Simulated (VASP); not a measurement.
# SnMo2 (Immm) in VASP: single point with PBE

Aim: the single point of SnMo2 with PBE.

Program: VASP 6.6.1. These are calculated values, not measurements. Logs are shortened: lines on timing, memory, paths and dates and some standing lists are left out, and cuts for length are marked.

## Step 1: The cell of the first run

It takes space group Immm (No. 71, orthorhombic). Conventional cell: a = 2.839 Å, b = 4.984 Å, c = 7.627 Å, α = 90.00°, β = 90.00°, γ = 90.00°. Within 3.7 Å of Sn (site symmetry mmm) lie 8 Mo at 2.81 to 2.89 Å and 2 Sn at 2.84 Å. Within 3.4 Å of Mo (site symmetry mm2) lie 7 Mo at 2.59 to 3.12 Å and 4 Sn at 2.81 to 2.89 Å.

## Step 2: Single point, PBE

File INCAR:

```
SYSTEM = SnMo2
ALGO = Fast ; EDIFF = 1E-7
ENCUT = 520 ; GGA = PE
ISIF = 2 ; ISMEAR = 0
LASPH = .TRUE. ; LCHARG = .FALSE.
LREAL = .FALSE. ; LWAVE = .FALSE.
NBANDS = 51 ; NELM = 60
PREC = Accurate ; SIGMA = 0.1
```

File KPOINTS:

```
k-points
0
G
  4 4 6
  0 0 0
```

File POSCAR:

```
SnMo2
1.0
    7.6267086605      0.0000000000      0.0000000000
    0.0000000000      4.9842065094      0.0000000000
    0.0000000000      0.0000000000      2.8388890824
Sn Mo
2 4
Direct
    0.5000000000      0.5000000000      0.5000000000
    0.0000000000      0.0000000000      0.0000000000
    0.3300021892      0.9999880390      0.5000000000
    0.8300021892      0.5000119610      0.0000000000
    0.6699978108      0.0000119610      0.5000000000
    0.1699978108      0.4999880390      0.0000000000
```

Potentials or basis: VASP PAW PBE potentials, release 64 (Sn_d, Mo_sv).

Started as:

```bash
> cat potpaw_PBE.64/Sn_d/POTCAR potpaw_PBE.64/Mo_sv/POTCAR > POTCAR
> mpirun -np 1 vasp_std > vasp.out
```

OUTCAR:

```text
SYSTEM = SnMo2
   EDIFF = 1E-7
   ENCUT = 520
   GGA = PE
   ISIF = 2
   ISMEAR = 0
   LASPH = .TRUE.
   LREAL = .FALSE.
   NELM = 60
   PREC = Accurate

 ion  position               nearest neighbor table
   1  0.500  0.500  0.500-   3 2.81   5 2.81   5 2.81   3 2.81   6 2.89   4 2.89   6 2.89   4 2.89

   2  0.000  0.000  0.000-   4 2.81   6 2.81   4 2.81   6 2.81   3 2.89   3 2.89   5 2.89   5 2.89

   3  0.330  1.000  0.500-   5 2.59   1 2.81   1 2.81   2 2.89   2 2.89   6 3.12   6 3.12   6 3.12
                             6 3.12
   4  0.830  0.500  0.000-   6 2.59   2 2.81   2 2.81   1 2.89   1 2.89   5 3.12   5 3.12   5 3.12
                             5 3.12
   5  0.670  0.000  0.500-   3 2.59   1 2.81   1 2.81   2 2.89   2 2.89   4 3.12   4 3.12   4 3.12
                             4 3.12
   6  0.170  0.500  0.000-   4 2.59   2 2.81   2 2.81   1 2.89   1 2.89   3 3.12   3 3.12   3 3.12
                             3 3.12

  LATTYP: Found a simple orthorhombic cell.
 ALAT       =     2.8388890824
 B/A-ratio  =     1.7556890617
 C/A-ratio  =     2.6865116738

  Lattice vectors:

 A1 = (   0.0000000000,   0.0000000000,  -2.8388890824)
 A2 = (   0.0000000000,   4.9842065094,   0.0000000000)
 A3 = (   7.6267086605,   0.0000000000,   0.0000000000)

Analysis of symmetry for initial positions (statically):
=====================================================================
 Subroutine PRICEL returns:
 Original cell was already a primitive cell.

 Routine SETGRP: Setting up the symmetry group for a
 simple orthorhombic supercell.

 Subroutine GETGRP returns: Found  8 space group operations
 (whereof  4 operations were pure point group operations)
 out of a pool of  8 trial point group operations.

The static configuration has the point symmetry C_2h.
 The point group associated with its full space group is D_2h.

Analysis of symmetry for dynamics (positions and initial velocities):
=====================================================================
 Subroutine PRICEL returns:
 Original cell was already a primitive cell.

 Routine SETGRP: Setting up the symmetry group for a
 simple orthorhombic supercell.

 Subroutine GETGRP returns: Found  8 space group operations
 (whereof  4 operations were pure point group operations)
 out of a pool of  8 trial point group operations.

The dynamic configuration has the point symmetry C_2h.
 The point group associated with its full space group is D_2h.

 Subroutine INISYM returns: Found  8 space group operations
 (whereof  4 operations are pure point group operations),
 and found     1 'primitive' translations

----------------------------------------------------------------------------------------

                                     Primitive cell

  volume of cell :     107.9149

  direct lattice vectors                    reciprocal lattice vectors
     7.626708661  0.000000000  0.000000000     0.131118159  0.000000000  0.000000000
     0.000000000  4.984206509  0.000000000     0.000000000  0.200633741  0.000000000
     0.000000000  0.000000000  2.838889082     0.000000000  0.000000000  0.352250465

  length of vectors
     7.626708661  4.984206509  2.838889082     0.131118159  0.200633741  0.352250465

  position of ions in fractional coordinates (direct lattice)
     0.500000000  0.500000000  0.500000000
     0.000000000  0.000000000  0.000000000
     0.330002189  0.999988039  0.500000000
     0.830002189  0.500011961  0.000000000
     0.669997811  0.000011961  0.500000000
     0.169997811  0.499988039  0.000000000

  ion indices of the primitive-cell ions
   primitive index   ion index
                 1           1
                 2           2
                 3           3
                 4           4
                 5           5
                 6           6

----------------------------------------------------------------------------------------

 KPOINTS: k-points

Automatic generation of k-mesh.
 Grid dimensions read from file:
 generate k-points for:    4    4    6

 Generating k-lattice:

  Cartesian coordinates                     Fractional coordinates (reciprocal lattice)
     0.032779540  0.000000000  0.000000000     0.250000000  0.000000000  0.000000000
     0.000000000  0.050158435  0.000000000     0.000000000  0.250000000  0.000000000
     0.000000000  0.000000000  0.058708411     0.000000000  0.000000000  0.166666667

  Length of vectors
     0.032779540  0.050158435  0.058708411

  Shift w.r.t. Gamma in fractional coordinates (k-lattice)
     0.000000000  0.000000000  0.000000000

 Subroutine IBZKPT returns following result:
 ===========================================

 Found     36 irreducible k-points:

 Following reciprocal coordinates:
            Coordinates               Weight
  0.000000  0.000000  0.000000      1.000000
  0.250000  0.000000  0.000000      2.000000
  0.500000  0.000000  0.000000      1.000000
  0.000000  0.250000  0.000000      2.000000
  0.250000  0.250000  0.000000      4.000000
  0.500000  0.250000  0.000000      2.000000
[... 16 lines left out ...]
  0.250000  0.250000  0.333333      8.000000
  0.500000  0.250000  0.333333      4.000000
 [... further k-points ...]
   k-points           NKPTS =     36   k-points in BZ     NKDIM =     36   number of bands    NBANDS=     51
   number of dos      NEDOS =    301   number of ions     NIONS =      6
   total plane-waves  NPLWV =  57600
   dimension x,y,z NGX =    60 NGY =   40 NGZ =   24
   dimension x,y,z NGXF=   120 NGYF=   80 NGZF=   48
   ions per type =               2   4
   NGX,Y,Z   is equivalent  to a cutoff of  13.08, 13.34, 14.05 a.u.
   NGXF,Y,Z  is equivalent  to a cutoff of  26.16, 26.68, 28.11 a.u.
 SYSTEM =  SnMo2
   PREC   = accura    normal or accurate (medium, high low for compatibility)
   ISTART =      0    job   : 0-new  1-cont  2-samecut
   ICHARG =      2    charge: 1-file 2-atom 10-const
   ISPIN  =      1    spin polarized calculation?
   LNONCOLLINEAR =      F non collinear calculations
   LSORBIT =      F    spin-orbit coupling
   LASPH  =      T    aspherical Exc in radial PAW
   ENCUT  =  520.0 eV  38.22 Ry    6.18 a.u.  14.18  9.27  5.28*2*pi/ulx,y,z
   NELM   =     60;   NELMIN=  2; NELMDL= -5     # of ELM steps
   EDIFF  = 0.1E-06   stopping-criterion for ELM
   LREAL  =      F    real-space projection
   EDIFFG = 0.1E-05   stopping-criterion for IOM
   NSW    =      0    number of steps for IOM
   IBRION =     -1    ionic relax: 0-MD 1-quasi-New 2-CG
   NFREE  =      0    steps in history (QN), initial steepest desc. (CG)
   ISIF   =      2    stress and relaxation
   ISYM   =      2    0-nonsym 1-usesym 2-fastsym
   POTIM  = 0.5000    time-step for ionic-motion
   TEBEG  =    0.0;   TEEND  =   0.0 temperature during run
   PSTRESS=    0.0 pullay stress
   NELECT =      84.0000    total number of electrons
   NUPDOWN=      -1.0000    fix difference up-down
   EMIN   =  10.00;   EMAX   =-10.00  energy-range for DOS
   EFERMI =   0.00;   METHOD = LEGACY
   ISMEAR =     0;   SIGMA  =   0.10  broadening in eV -4-tet -1-fermi 0-gaus
   EFERMI_NEDOS =   21; number of points for ismear=-14 and -15
   IALGO  =     68    algorithm
   IMIX   =      4    mixing-type and parameters
     AMIX     =   0.40;   BMIX     =  1.00
     AMIX_MAG =   1.60;   BMIX_MAG =  1.00
  volume/ion in A,a.u.               =      17.99       121.37
  Fermi-wavevector in a.u.,A,eV,Ry     =   1.505939  2.845812 30.856005  2.267852
  Thomas-Fermi vector in A             =   2.616722
   LORBIT       =      0    0 simple, 1 ext, 2 COOP (PROOUT), +10 PAW based schemes
   GGA     = PE    functional components
   LHFCALC =     F    Hartree Fock is set to
   AEXX    =    0.0000 exact exchange contribution
   IVDW    =     0    specifies the selected vdW correction
   LEPSILON=     F    determine dielectric tensor
   LRPA    =     F    only Hartree local field effects (RPA)
 non-spin polarized calculation
 RMM-DIIS sequential band-by-band and
 Gauss-broadening in eV      SIGMA  =   0.10
  energy-cutoff  :      520.00
  volume of cell :      107.91
 maximum number of plane-waves:      2936
 NGX is ok and might be reduce to    60

 number of electron      84.0000021 magnetization

 Free energy of the ion-electron system (eV)
  ---------------------------------------------------
  ext. energy  EPLUGINS =         0.00000000
  ---------------------------------------------------
  free energy    TOTEN  =       -49.14809590 eV

  energy without entropy =      -49.13179254  energy(sigma->0) =      -49.13994422

 E-fermi :  11.4553     XC(G=0): -12.5105

 val. band max:       11.4278689070   @ k =   0.5000   0.5000   0.1667
 cond. band min:      11.4686467478   @ k =   0.2500   0.5000   0.5000
 fundamental gap:      0.0407778407
 Fermi energy:        11.4553407175

 k-point     1 :       0.0000    0.0000    0.0000
  band No.  band energies     occupation
      1     -49.5242      2.00000
      2     -49.4786      2.00000
      3     -49.4252      2.00000
      4     -49.3792      2.00000
      5     -23.9643      2.00000
      6     -23.9341      2.00000
[... 43 lines left out ...]
     50      13.7711      0.00000
     51      14.0848      0.00000

 k-point     2 :       0.2500    0.0000    0.0000
  band No.  band energies     occupation
      1     -49.5195      2.00000
      2     -49.4890      2.00000
      3     -49.4148      2.00000
      4     -49.3840      2.00000
      5     -23.9587      2.00000
      6     -23.9372      2.00000
[... 43 lines left out ...]
     50      13.7823      0.00000
     51      14.3554      0.00000

 k-point     3 :       0.5000    0.0000    0.0000
  band No.  band energies     occupation
      1     -49.5064      2.00000
      2     -49.5064      2.00000
      3     -49.3972      2.00000
      4     -49.3972      2.00000
      5     -23.9467      2.00000
      6     -23.9467      2.00000
[... 43 lines left out ...]
     50      13.7347      0.00000
     51      13.9243      0.00000
[... 1027 lines left out ...]
 k-point    23 :       0.2500    0.2500    0.3333
  band No.  band energies     occupation
      1     -49.4540      2.00000
      2     -49.4426      2.00000
      3     -49.3555      2.00000
      4     -49.3440      2.00000
      5     -23.8951      2.00000
      6     -23.8867      2.00000
[... 43 lines left out ...]
     50      13.7197      0.00000
     51      13.8126      0.00000

 k-point    24 :       0.5000    0.2500    0.3333
  band No.  band energies     occupation
      1     -49.4486      2.00000
      2     -49.4486      2.00000
      3     -49.3495      2.00000
      4     -49.3495      2.00000
      5     -23.8897      2.00000
      6     -23.8897      2.00000
[... 43 lines left out ...]
     50      13.6652      0.00000
     51      14.4417      0.00000

 [... further k-points ...]
[... 5 lines left out ...]
  --------------------------------------------------------------------------------------
  -------------------------------------------------------------------------------------
  Total        0.1741789      0.1748217      0.1005651     -0.0000000      0.0000000      0.0000000
  in kB        2.5859758      2.5955202      1.4930571     -0.0000000      0.0000000      0.0000000
  external PRESSURE =       2.2248510 kB  Pullay stress =       0.0000000 kB

 VOLUME and BASIS-vectors are now :
 -----------------------------------------------------------------------------
  energy-cutoff  :      520.00
  volume of cell :      107.91
      direct lattice vectors                 reciprocal lattice vectors
     7.626708661  0.000000000  0.000000000     0.131118159  0.000000000  0.000000000
     0.000000000  4.984206509  0.000000000     0.000000000  0.200633741  0.000000000
     0.000000000  0.000000000  2.838889082     0.000000000  0.000000000  0.352250465

 POSITION                                       TOTAL-FORCE (eV/Angst)
 -----------------------------------------------------------------------------------
      3.81335      2.49210      1.41944        -0.000000      0.000000      0.000000
      0.00000      0.00000      0.00000        -0.000000      0.000000      0.000000
      2.51683      4.98415      1.41944        -0.007288      0.000561     -0.000000
      6.33018      2.49216      0.00000        -0.007288     -0.000561      0.000000
      5.10988      0.00006      1.41944         0.007288     -0.000561      0.000000
      1.29652      2.49204      0.00000         0.007288      0.000561     -0.000000
 -----------------------------------------------------------------------------------
    total drift:                                0.000000     -0.000000      0.000000

  FREE ENERGIE OF THE ION-ELECTRON SYSTEM (eV)
  ---------------------------------------------------
  free  energy   TOTEN  =       -49.1480958992 eV

  energy  without entropy=      -49.1317925432  energy(sigma->0) =      -49.13994422
```

It took 8.1 min on 1 thread of Intel Xeon 8259CL, shared host; peak memory 0.33 GiB.

What came out:

```yaml
Free_energy: -49.1481 eV
Pressure: 0.2 GPa
Largest_force: 0.007 eV/Å
Band_gap_on_the_k_mesh: zero (bands 42 and 43 overlap by 0.84 eV)
```

Forces in eV/Å, atoms in the order of the input:
```
Sn   0.000  0.000  0.000
Sn   0.000  0.000  0.000
Mo  -0.007  0.001  0.000
Mo  -0.007 -0.001  0.000
Mo   0.007 -0.001  0.000
Mo   0.007  0.001  0.000
```

Stress tensor (GPa, compression positive):
```
0.26 0.00 0.00
0.00 0.26 0.00
0.00 0.00 0.15
```

Levels at points of the mesh, in eV from the Fermi level:
| k point | band 38 | band 39 | band 40 | band 41 | band 42 | band 43 | band 44 | band 45 | band 46 | band 47 |
| --- | --- | --- | --- | --- | --- | --- | --- | --- | --- | --- |
| (0.00, 0.00, 0.00) | -1.47 | -1.40 | -0.86 | 0.28 | 0.42 | 0.46 | 0.59 | 0.71 | 1.02 | 1.46 |
| (0.50, 0.00, 0.00) | -1.30 | -1.30 | -1.30 | 0.50 | 0.50 | 0.55 | 0.55 | 1.96 | 1.96 | 2.07 |
| (0.00, 0.50, 0.00) | -1.72 | -1.56 | -1.56 | -0.39 | -0.39 | 0.09 | 0.09 | 1.23 | 1.23 | 1.48 |
| (0.50, 0.50, 0.00) | -1.76 | -0.73 | -0.73 | 0.36 | 0.36 | 0.56 | 0.56 | 0.71 | 0.71 | 1.65 |
| (0.00, 0.00, 0.50) | -1.93 | -1.62 | -1.62 | -0.44 | -0.44 | 1.30 | 1.30 | 1.59 | 1.59 | 2.00 |
| (0.50, 0.00, 0.50) | -1.83 | -1.66 | -1.66 | -0.53 | -0.53 | 1.05 | 1.05 | 1.90 | 1.90 | 2.28 |
| (0.00, 0.50, 0.50) | -2.48 | -1.22 | -1.22 | -1.15 | -1.15 | 0.54 | 0.54 | 0.80 | 0.80 | 1.17 |
| (0.50, 0.50, 0.50) | -1.51 | -1.47 | -1.47 | -0.62 | -0.62 | -0.19 | -0.19 | 1.21 | 1.21 | 1.81 |

Caveat: the k points lie up to 0.37 Å⁻¹ apart, too coarse for converged energies and pressures of a metal; spin-orbit coupling is left out, which moves the levels of the heavy elements.

The gap in the log of VASP goes by the Fermi energy; the results here count the filled bands.